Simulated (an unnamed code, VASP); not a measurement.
## Two plane-wave programs on Ti4Bi2Te

```xyz
7
Lattice="5.7462 0.0000 0.0000 -2.8731 4.9764 0.0000 0.0000 0.0000 5.1496" Properties=species:S:1:pos:R:3 pbc="T T T"
Ti    2.8731    0.0000    2.5748
Ti   -1.4366    2.4882    2.5748
Ti    1.4366    2.4882    2.5748
Ti    0.0000    0.0000    0.0000
Bi    0.0000    3.3176    0.0000
Bi    2.8731    1.6588    0.0000
Te    0.0000    0.0000    2.5748
```

Alike in both runs: functional PBE; k mesh 6 × 6 × 6; occupations gaussian, width 0.1 eV; no spin polarisation.

The unnamed code relaxed the structure, and its values are those at the end. VASP's run is a single point on that final structure, the one shown.

|  | VASP | unnamed code |
| --- | --- | --- |
| version | VASP 6.6.1 | unnamed code |
| potentials or method | VASP PAW PBE potentials, release 64 (Ti_sv, Bi_d, Te) | scalar-relativistic, plane waves, PAW |
| plane-wave cutoff (eV) | 520 | 420 |
| valence electrons in the cell | 84 | 94 |

```tsv
	VASP	unnamed code	unnamed code less VASP
gap on the k mesh at the Fermi level (eV)	none	none	-
pressure (GPa)	0.0	0.0	-0.02
```

A gap of «none» marks a metal or a gap that the smearing closes. VASP's potentials hold 84 valence electrons a cell and the unnamed code's 94, so a difference there can come from the potentials and not from the codes.

Neither program's run includes spin-orbit coupling.

How long it took:

|  | unnamed code | VASP |
| --- | --- | --- |
| wall time | 175 s | not given |
| run on | 1 thread | 1 core |
| processor | Intel Xeon at 2.5 GHz (Skylake/Cascade Lake) | Intel Xeon 6975P-C (Granite Rapids) |
| launch command | `dft run input.yaml --threads 1 --pin off --max-ram 2560MiB --backend cpu --events-out ev --progress --plain --runs-dir out` | `mpirun -np 1 vasp_std > vasp.out` |

Each time is that of a single run on a shared host, so it is rough. The unnamed code's time covers its whole relaxation, of 5 steps. The unnamed code was a development build.
